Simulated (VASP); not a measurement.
# Gd (Im-3m) in VASP: single point with PBE

Aim: the single point of Gd with PBE.

Program: VASP 6.6.1. These are calculated values, not measurements. Logs are shortened: lines on timing, memory, paths and dates and some standing lists are left out, and cuts for length are marked.

### 1 The cell of the first run

It takes space group Im-3m (No. 229, cubic). Conventional cell: a = 3.815 Å, b = 3.815 Å, c = 3.815 Å, α = 90.00°, β = 90.00°, γ = 90.00°. Gd (site symmetry m-3m) has 14 Gd at 3.30 to 3.82 Å within 4.3 Å.

This isn't the form of Gd at room conditions, which is hcp.

### 2 Single point, PBE

INCAR

```
SYSTEM = Gd
PREC = Accurate
ENCUT = 690
EDIFF = 1E-6
ISMEAR = -1
SIGMA = 0.06122561905347299
LREAL = .False.
LASPH = .True.
NELM = 300
ALGO = All
ISIF = 2
LWAVE = .False.
LCHARG = .True.
GGA = PE
LVHAR = .True.
NBANDS = 15
GGA_COMPAT = .False.
LMAXMIX = 6
ISEARCH = 1
KPAR = 4
```

KPOINTS

```
Automatic mesh
0
Gamma
  20 20 20
  0 0 0
```

POSCAR

```
Gd
1.0
   -1.9077162841      1.9077162841      1.9077162841
    1.9077162841     -1.9077162841      1.9077162841
    1.9077162841      1.9077162841     -1.9077162841
Gd
1
Direct
    0.0000000000      0.0000000000      0.0000000000
```

Potentials or basis: VASP PAW PBE potentials, release 64 (Gd).

Command:

```sh
$ cat potpaw_PBE.64/Gd/POTCAR > POTCAR
$ mpirun -np 4 vasp_std > vasp.out
```

OUTCAR:

```text
SYSTEM = Gd
   PREC = Accurate
   ENCUT = 690
   EDIFF = 1E-6
   ISMEAR = -1
   LREAL = .False.
   LASPH = .True.
   NELM = 300
   ISIF = 2
   GGA = PE

 ion  position               nearest neighbor table
   1  0.000  0.000  0.000-

  LATTYP: Found a body centered cubic cell.
 ALAT       =     3.8154325682

  Lattice vectors:

 A1 = (  -1.9077162841,   1.9077162841,   1.9077162841)
 A2 = (   1.9077162841,  -1.9077162841,   1.9077162841)
 A3 = (   1.9077162841,   1.9077162841,  -1.9077162841)

Analysis of symmetry for initial positions (statically):
=====================================================================
 Subroutine PRICEL returns:
 Original cell was already a primitive cell.

 Routine SETGRP: Setting up the symmetry group for a
 body centered cubic supercell.

 Subroutine GETGRP returns: Found 48 space group operations
 (whereof 48 operations were pure point group operations)
 out of a pool of 48 trial point group operations.

The static configuration has the point symmetry O_h .

Analysis of symmetry for dynamics (positions and initial velocities):
=====================================================================
 Subroutine PRICEL returns:
 Original cell was already a primitive cell.

 Routine SETGRP: Setting up the symmetry group for a
 body centered cubic supercell.

 Subroutine GETGRP returns: Found 48 space group operations
 (whereof 48 operations were pure point group operations)
 out of a pool of 48 trial point group operations.

The dynamic configuration has the point symmetry O_h .

 Subroutine INISYM returns: Found 48 space group operations
 (whereof 48 operations are pure point group operations),
 and found     1 'primitive' translations

----------------------------------------------------------------------------------------

                                     Primitive cell

  volume of cell :      27.7716

  direct lattice vectors                    reciprocal lattice vectors
    -1.907716284  1.907716284  1.907716284     0.000000000  0.262093480  0.262093480
     1.907716284 -1.907716284  1.907716284     0.262093480  0.000000000  0.262093480
     1.907716284  1.907716284 -1.907716284     0.262093480  0.262093480  0.000000000

  length of vectors
     3.304261530  3.304261530  3.304261530     0.370656154  0.370656154  0.370656154

  position of ions in fractional coordinates (direct lattice)
     0.000000000  0.000000000  0.000000000

  ion indices of the primitive-cell ions
   primitive index   ion index
                 1           1

----------------------------------------------------------------------------------------

 KPOINTS: Automatic mesh

Automatic generation of k-mesh.
 Grid dimensions read from file:
 generate k-points for:   20   20   20

 Generating k-lattice:

  Cartesian coordinates                     Fractional coordinates (reciprocal lattice)
     0.000000000  0.013104674  0.013104674     0.050000000  0.000000000  0.000000000
     0.013104674  0.000000000  0.013104674     0.000000000  0.050000000  0.000000000
     0.013104674  0.013104674  0.000000000     0.000000000  0.000000000  0.050000000

  Length of vectors
     0.018532808  0.018532808  0.018532808

  Shift w.r.t. Gamma in fractional coordinates (k-lattice)
     0.000000000  0.000000000  0.000000000

 Subroutine IBZKPT returns following result:
 ===========================================

 Found    256 irreducible k-points:

 Following reciprocal coordinates:
            Coordinates               Weight
  0.000000  0.000000  0.000000      1.000000
  0.050000  0.000000  0.000000     12.000000
  0.100000  0.000000  0.000000     12.000000
  0.150000  0.000000  0.000000     12.000000
  0.200000  0.000000  0.000000     12.000000
  0.250000  0.000000  0.000000     12.000000
[... 16 lines left out ...]
  0.200000  0.100000 -0.000000     48.000000
  0.250000  0.100000  0.000000     48.000000
 [... further k-points ...]
   k-points           NKPTS =    256   k-points in BZ     NKDIM =    256   number of bands    NBANDS=     15
   number of dos      NEDOS =    301   number of ions     NIONS =      1
   total plane-waves  NPLWV =  21952
   dimension x,y,z NGX =    28 NGY =   28 NGZ =   28
   dimension x,y,z NGXF=    56 NGYF=   56 NGZF=   56
   ions per type =               1
   NGX,Y,Z   is equivalent  to a cutoff of  14.09, 14.09, 14.09 a.u.
   NGXF,Y,Z  is equivalent  to a cutoff of  28.18, 28.18, 28.18 a.u.
 SYSTEM =  Gd
   PREC   = accura    normal or accurate (medium, high low for compatibility)
   ISTART =      0    job   : 0-new  1-cont  2-samecut
   ICHARG =      2    charge: 1-file 2-atom 10-const
   ISPIN  =      1    spin polarized calculation?
   LNONCOLLINEAR =      F non collinear calculations
   LSORBIT =      F    spin-orbit coupling
   LASPH  =      T    aspherical Exc in radial PAW
   ENCUT  =  690.0 eV  50.71 Ry    7.12 a.u.   7.08  7.08  7.08*2*pi/ulx,y,z
   NELM   =    300;   NELMIN=  2; NELMDL= -5     # of ELM steps
   EDIFF  = 0.1E-05   stopping-criterion for ELM
   LREAL  =      F    real-space projection
   EDIFFG = 0.1E-04   stopping-criterion for IOM
   NSW    =      0    number of steps for IOM
   IBRION =     -1    ionic relax: 0-MD 1-quasi-New 2-CG
   NFREE  =      0    steps in history (QN), initial steepest desc. (CG)
   ISIF   =      2    stress and relaxation
   ISYM   =      2    0-nonsym 1-usesym 2-fastsym
   POTIM  = 0.5000    time-step for ionic-motion
   TEBEG  =    0.0;   TEEND  =   0.0 temperature during run
   PSTRESS=    0.0 pullay stress
   NELECT =      18.0000    total number of electrons
   NUPDOWN=      -1.0000    fix difference up-down
   EMIN   =  10.00;   EMAX   =-10.00  energy-range for DOS
   EFERMI =   0.00;   METHOD = LEGACY
   ISMEAR =    -1;   SIGMA  =   0.06  broadening in eV -4-tet -1-fermi 0-gaus
   EFERMI_NEDOS =   21; number of points for ismear=-14 and -15
   IALGO  =     58    algorithm
   IMIX   =      4    mixing-type and parameters
     AMIX     =   0.40;   BMIX     =  1.00
     AMIX_MAG =   1.60;   BMIX_MAG =  1.00
  volume/ion in A,a.u.               =      27.77       187.41
  Fermi-wavevector in a.u.,A,eV,Ry     =   1.416767  2.677302 27.310019  2.007230
  Thomas-Fermi vector in A             =   2.538068
   LORBIT       =      0    0 simple, 1 ext, 2 COOP (PROOUT), +10 PAW based schemes
   GGA     = PE    functional components
   LHFCALC =     F    Hartree Fock is set to
   AEXX    =    0.0000 exact exchange contribution
   IVDW    =     0    specifies the selected vdW correction
   LEPSILON=     F    determine dielectric tensor
   LRPA    =     F    only Hartree local field effects (RPA)
 non-spin polarized calculation
  energy-cutoff  :      690.00
  volume of cell :       27.77
 maximum number of plane-waves:      1160
   NGX = 15   NGY = 15   NGZ = 15

 number of electron      18.0000000 magnetization

 Free energy of the ion-electron system (eV)
  ---------------------------------------------------
  ext. energy  EPLUGINS =         0.00000000
  ---------------------------------------------------
  free energy    TOTEN  =        -4.43151162 eV

  energy without entropy =       -4.09397941  energy(sigma->0) =       -4.26274552

 E-fermi :   3.4309     XC(G=0): -10.7532

 val. band max:        3.4301313297   @ k =   0.2500   0.2500   0.1000
 cond. band min:       3.4307730418   @ k =  -0.2000   0.2500   0.1000
 fundamental gap:      0.0006417121
 Fermi energy:         3.4309422022

 k-point     1 :       0.0000    0.0000    0.0000
  band No.  band energies     occupation
      1     -38.7136      2.00000
      2     -16.0418      2.00000
      3     -16.0418      2.00000
      4     -16.0418      2.00000
      5      -0.9074      2.00000
      6       3.1971      1.95660
      7       3.1971      1.95660
      8       3.1971      1.95660
      9       3.5300      0.32749
     10       3.5300      0.32746
     11       3.5300      0.32740
     12       3.6622      0.04419
     13       6.1835      0.00000
     14       6.1833      0.00000
     15       6.1834      0.00000

 k-point     2 :       0.0500    0.0000    0.0000
  band No.  band energies     occupation
      1     -38.7095      2.00000
      2     -16.0808      2.00000
      3     -16.0529      2.00000
      4     -16.0422      2.00000
      5      -0.8129      2.00000
      6       3.1941      1.95865
      7       3.1987      1.95547
      8       3.1999      1.95460
      9       3.5228      0.36085
     10       3.5264      0.34378
     11       3.5270      0.34123
     12       3.6495      0.05405
     13       6.1768      0.00000
     14       6.2849      0.00000
     15       6.2176      0.00000

 k-point     3 :       0.1000    0.0000    0.0000
  band No.  band energies     occupation
      1     -38.6977      2.00000
      2     -16.1924      2.00000
      3     -16.0849      2.00000
      4     -16.0436      2.00000
      5      -0.5398      2.00000
      6       3.1855      1.96392
      7       3.2030      1.95226
      8       3.2085      1.94792
      9       3.5031      0.46642
     10       3.5132      0.40997
     11       3.5188      0.38078
     12       3.6218      0.08378
     13       5.9414      0.00000
     14       6.1046      0.00000
     15       6.6043      0.00000
[... 343 lines left out ...]
 k-point    23 :       0.2000    0.1000   -0.0000
  band No.  band energies     occupation
      1     -38.6215      2.00000
      2     -16.8234      2.00000
      3     -16.2716      2.00000
      4     -16.0974      2.00000
      5       1.1424      2.00000
      6       3.1503      1.97957
      7       3.2311      1.92563
      8       3.2855      1.82807
      9       3.4013      1.23177
     10       3.4399      0.92072
     11       3.4883      0.55836
     12       3.5600      0.21421
     13       5.0670      0.00000
     14       5.2869      0.00000
     15       8.0725      0.00000

 k-point    24 :       0.2500    0.1000    0.0000
  band No.  band energies     occupation
      1     -38.5965      2.00000
      2     -17.0076      2.00000
      3     -16.3487      2.00000
      4     -16.1027      2.00000
      5       1.5713      2.00000
      6       3.1683      1.97266
      7       3.2497      1.90049
      8       3.3217      1.70990
      9       3.3947      1.28231
     10       3.4187      1.09354
     11       3.4935      0.52483
     12       3.5564      0.22591
     13       4.7896      0.00000
     14       5.1679      0.00000
     15       8.2891      0.00000

 [... further k-points ...]

------------------------ aborting loop because EDIFF is reached ----------------------------------------

  FORCE on cell =-STRESS in cart. coord.  units (eV):
  Direction    XX          YY          ZZ          XY          YZ          ZX
  --------------------------------------------------------------------------------------
  -------------------------------------------------------------------------------------
  Total        0.1441817      0.1441817      0.1441817      0.0000000     -0.0000000     -0.0000000
  in kB        8.3180115      8.3180115      8.3180115      0.0000000     -0.0000000     -0.0000000
  external PRESSURE =       8.3180115 kB  Pullay stress =       0.0000000 kB

 VOLUME and BASIS-vectors are now :
 -----------------------------------------------------------------------------
  energy-cutoff  :      690.00
  volume of cell :       27.77
      direct lattice vectors                 reciprocal lattice vectors
    -1.907716284  1.907716284  1.907716284     0.000000000  0.262093480  0.262093480
     1.907716284 -1.907716284  1.907716284     0.262093480  0.000000000  0.262093480
     1.907716284  1.907716284 -1.907716284     0.262093480  0.262093480  0.000000000

 POSITION                                       TOTAL-FORCE (eV/Angst)
 -----------------------------------------------------------------------------------
      0.00000      0.00000      0.00000         0.000000      0.000000      0.000000
 -----------------------------------------------------------------------------------
    total drift:                                0.000000     -0.000000     -0.000000

  FREE ENERGIE OF THE ION-ELECTRON SYSTEM (eV)
  ---------------------------------------------------
  free  energy   TOTEN  =        -4.4315116190 eV

  energy  without entropy=       -4.0940277433  energy(sigma->0) =       -4.26276968
```

It took 92 s on 4 MPI ranks of Intel Xeon Platinum 8375C at 2.90GHz (Ice Lake), shared host; peak memory 0.44 GiB.

What came out:

```
Free energy            : -4.4315 eV
Pressure               : 0.8 GPa
Band gap on the k mesh : zero (bands 9 and 10 overlap by 0.20 eV)
```

Caveat: spin-orbit coupling is left out, which moves the levels of the heavy elements; the run has no spin polarisation; semilocal functionals describe open f shells poorly, which spoils levels, moments and volumes. Spin polarisation is off, so any magnetic state and its effect on volume and gap are missing.
